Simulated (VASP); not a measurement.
# KCd4Si3 (R-3m) in VASP: single point with PBE

Aim: the single point of KCd4Si3 with PBE.

Everything below comes from runs of VASP 6.6.1. Logs are shortened: lines on timing, memory, paths and dates and some standing lists are left out, and cuts for length are marked.

### 1 The cell of the first run

Symmetry: R-3m, No. 166, trigonal system. The conventional cell has a = 4.261 Å, b = 4.261 Å, c = 35.181 Å, α = 90.00°, β = 90.00°, γ = 120.00°. Within 4.4 Å of K (site symmetry -3m) lie 6 Si at 3.34 Å and 6 Cd at 3.74 Å and 6 K at 4.26 Å. Within 3.3 Å of Cd (site symmetry 3m) lie 4 Si at 2.52 to 3.04 Å and 3 Cd at 3.14 Å. Within 3.3 Å of Cd (site symmetry 3m) lie 4 Si at 2.51 to 2.69 Å and 6 Cd at 3.14 to 3.28 Å. Within 3.4 Å of Si (site symmetry 3m) lie 4 Cd at 2.51 to 2.52 Å and 3 K at 3.34 Å. Si (site symmetry -3m) has 8 Cd at 2.69 to 3.04 Å within 3.5 Å.

### 2 Single point, PBE

INCAR reads:

```
  ALGO = Normal
  EDIFF = 1E-6
  ENCUT = 500
  GGA = PE
  GGA_COMPAT = F
  ISIF = 2
  ISMEAR = -1
  LASPH = T
  LCHARG = F
  LREAL = F
  LWAVE = F
  NBANDS = 44
  NELM = 120
  PREC = Accurate
  SIGMA = 0.1
```

KPOINTS reads:

```
k-points
0
Gamma
  5 5 5
```

POSCAR reads:

```
KCd4Si3
1.0
    4.2614430000      0.0000000000      0.0000000000
   -2.1307220000      3.6905210000      0.0000000000
   -2.1307220000      1.2301740000     11.7270910000
K Cd Si
1 4 3
Direct
    0.5000000000      0.5000000000      0.5000000000
    0.0864700000      0.9135300000      0.2594100000
    0.9135300000      0.0864700000      0.7405900000
    0.3024200000      0.6975800000      0.9072600000
    0.6975800000      0.3024200000      0.0927400000
    0.2310000000      0.7690000000      0.6930000000
    0.7690000000      0.2310000000      0.3070000000
    0.0000000000      0.0000000000      0.0000000000
```

Potentials or basis: VASP PAW PBE potentials, release 64 (K_sv, Cd, Si).

Launch:

```
> cat potpaw_PBE.64/K_sv/POTCAR potpaw_PBE.64/Cd/POTCAR potpaw_PBE.64/Si/POTCAR > POTCAR
> mpirun -np 1 vasp_std > vasp.out
```

OUTCAR:

```text
EDIFF = 1E-6
   ENCUT = 500
   GGA = PE
   ISIF = 2
   ISMEAR = -1
   LASPH = T
   LREAL = F
   NELM = 120
   PREC = Accurate

 ion  position               nearest neighbor table
   1  0.500  0.500  0.500-   6 3.34   7 3.34   7 3.34   6 3.34   6 3.34   7 3.34   3 3.74   2 3.74
                             3 3.74   2 3.74   2 3.74   3 3.74
   2  0.086  0.914  0.259-   7 2.52   7 2.52   7 2.52   8 3.04   5 3.14   5 3.14   5 3.14   1 3.74
                             1 3.74   1 3.74
   3  0.914  0.086  0.741-   6 2.52   6 2.52   6 2.52   8 3.04   4 3.14   4 3.14   4 3.14   1 3.74
                             1 3.74   1 3.74
   4  0.302  0.698  0.907-   6 2.51   8 2.69   8 2.69   8 2.69   3 3.14   3 3.14   3 3.14   5 3.28
                             5 3.28   5 3.28
   5  0.698  0.302  0.093-   7 2.51   8 2.69   8 2.69   8 2.69   2 3.14   2 3.14   2 3.14   4 3.28
                             4 3.28   4 3.28
   6  0.231  0.769  0.693-   4 2.51   3 2.52   3 2.52   3 2.52   1 3.34   1 3.34   1 3.34
   7  0.769  0.231  0.307-   5 2.51   2 2.52   2 2.52   2 2.52   1 3.34   1 3.34   1 3.34
   8  0.000  0.000  0.000-   5 2.69   4 2.69   5 2.69   4 2.69   5 2.69   4 2.69   2 3.04   3 3.04

  LATTYP: Found a trigonal (rhomboedric) cell.
 ALAT       =    11.9824024150
 COS(alpha) =     0.9367593733

  Lattice vectors:

 A1 = (  -2.1307220000,   1.2301740000,  11.7270910000)
 A2 = (   0.0000000000,  -2.4603470000,  11.7270910000)
 A3 = (   2.1307210000,   1.2301740000,  11.7270910000)

Analysis of symmetry for initial positions (statically):
=====================================================================
 Subroutine PRICEL returns:
 Original cell was already a primitive cell.

 Routine SETGRP: Setting up the symmetry group for a
 trigonal (rhombohedral) supercell.

 Subroutine GETGRP returns: Found 12 space group operations
 (whereof 12 operations were pure point group operations)
 out of a pool of 12 trial point group operations.

The static configuration has the point symmetry D_3d.

Analysis of symmetry for dynamics (positions and initial velocities):
=====================================================================
 Subroutine PRICEL returns:
 Original cell was already a primitive cell.

 Routine SETGRP: Setting up the symmetry group for a
 trigonal (rhombohedral) supercell.

 Subroutine GETGRP returns: Found 12 space group operations
 (whereof 12 operations were pure point group operations)
 out of a pool of 12 trial point group operations.

The dynamic configuration has the point symmetry D_3d.

 Subroutine INISYM returns: Found 12 space group operations
 (whereof 12 operations are pure point group operations),
 and found     1 'primitive' translations

----------------------------------------------------------------------------------------

                                     Primitive cell

  volume of cell :     184.4313

  direct lattice vectors                    reciprocal lattice vectors
     4.261443000  0.000000000  0.000000000     0.234662296  0.135482258  0.028424216
    -2.130722000  3.690521000  0.000000000     0.000000000  0.270964452 -0.028424221
    -2.130722000  1.230174000 11.727091000     0.000000000  0.000000000  0.085272639

  length of vectors
     4.261443000  4.261445939 11.982402415     0.272451411  0.272451226  0.085272639

  position of ions in fractional coordinates (direct lattice)
     0.500000000  0.500000000  0.500000000
     0.086470000  0.913530000  0.259410000
     0.913530000  0.086470000  0.740590000
     0.302420000  0.697580000  0.907260000
     0.697580000  0.302420000  0.092740000
     0.231000000  0.769000000  0.693000000
     0.769000000  0.231000000  0.307000000
     0.000000000  0.000000000  0.000000000

  ion indices of the primitive-cell ions
   primitive index   ion index
                 1           1
                 2           2
                 3           3
                 4           4
                 5           5
                 6           6
                 7           7
                 8           8

----------------------------------------------------------------------------------------

 KPOINTS: k-points

Automatic generation of k-mesh.
 Grid dimensions read from file:
 generate k-points for:    5    5    5

 Generating k-lattice:

  Cartesian coordinates                     Fractional coordinates (reciprocal lattice)
     0.046932459  0.027096452  0.005684843     0.200000000 -0.000000000  0.000000000
     0.000000000  0.054192890 -0.005684844     0.000000000  0.200000000 -0.000000000
     0.000000000  0.000000000  0.017054528     0.000000000  0.000000000  0.200000000

  Length of vectors
     0.054490282  0.054490245  0.017054528

  Shift w.r.t. Gamma in fractional coordinates (k-lattice)
     0.000000000  0.000000000  0.000000000

 Subroutine IBZKPT returns following result:
 ===========================================

 Found     19 irreducible k-points:

 Following reciprocal coordinates:
            Coordinates               Weight
  0.000000  0.000000  0.000000      1.000000
  0.200000 -0.000000  0.000000      6.000000
  0.400000 -0.000000  0.000000      6.000000
  0.200000  0.200000  0.000000      6.000000
  0.400000  0.200000  0.000000     12.000000
 -0.400000  0.200000 -0.000000     12.000000
[... 11 lines left out ...]
  0.000000  0.000000  0.400000      2.000000
  0.200000 -0.000000  0.400000      6.000000
   k-points           NKPTS =     19   k-points in BZ     NKDIM =     19   number of bands    NBANDS=     44
   number of dos      NEDOS =    301   number of ions     NIONS =      8
   total plane-waves  NPLWV =  92160
   dimension x,y,z NGX =    32 NGY =   32 NGZ =   90
   dimension x,y,z NGXF=    64 NGYF=   64 NGZF=  180
   ions per type =               1   4   3
   NGX,Y,Z   is equivalent  to a cutoff of  12.48, 12.48, 12.49 a.u.
   NGXF,Y,Z  is equivalent  to a cutoff of  24.97, 24.97, 24.97 a.u.
 SYSTEM =  unknown system
   PREC   = accura    normal or accurate (medium, high low for compatibility)
   ISTART =      0    job   : 0-new  1-cont  2-samecut
   ICHARG =      2    charge: 1-file 2-atom 10-const
   ISPIN  =      1    spin polarized calculation?
   LNONCOLLINEAR =      F non collinear calculations
   LSORBIT =      F    spin-orbit coupling
   LASPH  =      T    aspherical Exc in radial PAW
   ENCUT  =  500.0 eV  36.75 Ry    6.06 a.u.   7.77  7.77 21.85*2*pi/ulx,y,z
   NELM   =    120;   NELMIN=  2; NELMDL= -5     # of ELM steps
   EDIFF  = 0.1E-05   stopping-criterion for ELM
   LREAL  =      F    real-space projection
   EDIFFG = 0.1E-04   stopping-criterion for IOM
   NSW    =      0    number of steps for IOM
   IBRION =     -1    ionic relax: 0-MD 1-quasi-New 2-CG
   NFREE  =      0    steps in history (QN), initial steepest desc. (CG)
   ISIF   =      2    stress and relaxation
   ISYM   =      2    0-nonsym 1-usesym 2-fastsym
   POTIM  = 0.5000    time-step for ionic-motion
   TEBEG  =    0.0;   TEEND  =   0.0 temperature during run
   PSTRESS=    0.0 pullay stress
   NELECT =      69.0000    total number of electrons
   NUPDOWN=      -1.0000    fix difference up-down
   EMIN   =  10.00;   EMAX   =-10.00  energy-range for DOS
   EFERMI =   0.00;   METHOD = LEGACY
   ISMEAR =    -1;   SIGMA  =   0.10  broadening in eV -4-tet -1-fermi 0-gaus
   EFERMI_NEDOS =   21; number of points for ismear=-14 and -15
   IALGO  =     38    algorithm
   IMIX   =      4    mixing-type and parameters
     AMIX     =   0.40;   BMIX     =  1.00
     AMIX_MAG =   1.60;   BMIX_MAG =  1.00
  volume/ion in A,a.u.               =      23.05       155.58
  Fermi-wavevector in a.u.,A,eV,Ry     =   1.179631  2.229180 18.932917  1.391530
  Thomas-Fermi vector in A             =   2.315939
   LORBIT       =      0    0 simple, 1 ext, 2 COOP (PROOUT), +10 PAW based schemes
   GGA     = PE    functional components
   LHFCALC =     F    Hartree Fock is set to
   AEXX    =    0.0000 exact exchange contribution
   IVDW    =     0    specifies the selected vdW correction
   LEPSILON=     F    determine dielectric tensor
   LRPA    =     F    only Hartree local field effects (RPA)
 non-spin polarized calculation
  energy-cutoff  :      500.00
  volume of cell :      184.43
 maximum number of plane-waves:      4716
   NGX = 15   NGY = 15   NGZ = 43

 number of electron      69.0000007 magnetization

 Free energy of the ion-electron system (eV)
  ---------------------------------------------------
  ext. energy  EPLUGINS =         0.00000000
  ---------------------------------------------------
  free energy    TOTEN  =       -17.98714904 eV

  energy without entropy =      -17.91145477  energy(sigma->0) =      -17.94930191

 E-fermi :   3.1602     XC(G=0):  -9.7234

 val. band max:        3.0401141914   @ k =  -0.4000   0.4000   0.0000
 cond. band min:       3.1868293330   @ k =   0.4000  -0.0000   0.2000
 fundamental gap:      0.1467151416
 Fermi energy:         3.1601565529

 k-point     1 :       0.0000    0.0000    0.0000
  band No.  band energies     occupation
      1     -27.1537      2.00000
      2     -10.7374      2.00000
      3     -10.6349      2.00000
      4     -10.6349      2.00000
      5      -7.0130      2.00000
      6      -6.8161      2.00000
[... 36 lines left out ...]
     43       7.4950      0.00000
     44       7.4950      0.00000

 k-point     2 :       0.2000   -0.0000    0.0000
  band No.  band energies     occupation
      1     -27.1498      2.00000
      2     -10.7168      2.00000
      3     -10.6983      2.00000
      4     -10.6482      2.00000
      5      -6.8687      2.00000
      6      -6.7551      2.00000
[... 36 lines left out ...]
     43       7.5760      0.00000
     44       8.2775      0.00000

 k-point     3 :       0.4000   -0.0000    0.0000
  band No.  band energies     occupation
      1     -27.1436      2.00000
      2     -10.7974      2.00000
      3     -10.6832      2.00000
      4     -10.6695      2.00000
      5      -6.8396      2.00000
      6      -6.6752      2.00000
[... 741 lines left out ...]
     43       7.5982      0.00000
     44       7.5982      0.00000

 k-point    19 :       0.2000   -0.0000    0.4000
  band No.  band energies     occupation
      1     -27.1498      2.00000
      2     -10.7168      2.00000
      3     -10.6982      2.00000
      4     -10.6482      2.00000
      5      -6.8589      2.00000
      6      -6.7728      2.00000
[... 36 lines left out ...]
     43       7.7937      0.00000
     44       8.2999      0.00000

------------------------ aborting loop because EDIFF is reached ----------------------------------------

  FORCE on cell =-STRESS in cart. coord.  units (eV):
  Direction    XX          YY          ZZ          XY          YZ          ZX
  --------------------------------------------------------------------------------------
  -------------------------------------------------------------------------------------
  Total        9.0887104      9.0887257      7.2528047     -0.0000012      0.0000002     -0.0000002
  in kB       78.9547362     78.9548691     63.0059998     -0.0000107      0.0000018     -0.0000018
  external PRESSURE =      73.6385350 kB  Pullay stress =       0.0000000 kB

 VOLUME and BASIS-vectors are now :
 -----------------------------------------------------------------------------
  energy-cutoff  :      500.00
  volume of cell :      184.43
      direct lattice vectors                 reciprocal lattice vectors
     4.261443000  0.000000000  0.000000000     0.234662296  0.135482258  0.028424216
    -2.130722000  3.690521000  0.000000000     0.000000000  0.270964452 -0.028424221
    -2.130722000  1.230174000 11.727091000     0.000000000  0.000000000  0.085272639

 POSITION                                       TOTAL-FORCE (eV/Angst)
 -----------------------------------------------------------------------------------
     -0.00000      2.46035      5.86355         0.000000      0.000000      0.000000
     -2.13072      3.69052      3.04212         0.000000     -0.000000     -0.203471
      2.13072      1.23017      8.68497        -0.000000      0.000000      0.203471
     -2.13072      3.69052     10.63952        -0.000000      0.000000      0.516727
      2.13072      1.23017      1.08757         0.000000     -0.000000     -0.516727
     -2.13072      3.69052      8.12687         0.000000     -0.000000     -0.807547
      2.13072      1.23017      3.60022        -0.000000      0.000000      0.807547
      0.00000      0.00000      0.00000         0.000000     -0.000000      0.000000
 -----------------------------------------------------------------------------------
    total drift:                                0.000000     -0.000000      0.000000

  FREE ENERGIE OF THE ION-ELECTRON SYSTEM (eV)
  ---------------------------------------------------
  free  energy   TOTEN  =       -17.9871490449 eV

  energy  without entropy=      -17.9114547662  energy(sigma->0) =      -17.94930191
```

Wall time 2.4 min (1 thread of Intel Xeon 8481C, shared host); peak memory 0.36 GiB.

What came out:

```yaml
Free_energy: -17.9871 eV
Pressure: 7.4 GPa
Largest_force: 0.808 eV/Å
Band_gap_on_the_k_mesh: zero (an odd number of electrons rules out a gap without spin polarisation)
```

Forces in eV/Å, atoms in the order of the input:
```
K    0.000  0.000  0.000
Cd   0.000  0.000 -0.203
Cd   0.000  0.000  0.203
Cd   0.000  0.000  0.517
Cd   0.000  0.000 -0.517
Si   0.000  0.000 -0.808
Si   0.000  0.000  0.808
Si   0.000  0.000  0.000
```

Levels at points of the mesh, in eV from the Fermi level:
```csv
k point,band 32,band 33,band 34,band 35,band 36,band 37
"(0.00, 0.00, 0.00)",0.83,0.83,0.99,1.57,1.58,1.58
```

Caveat: the cell stands under pressure.

The gap in the log of VASP goes by the Fermi energy; the results here count the filled bands.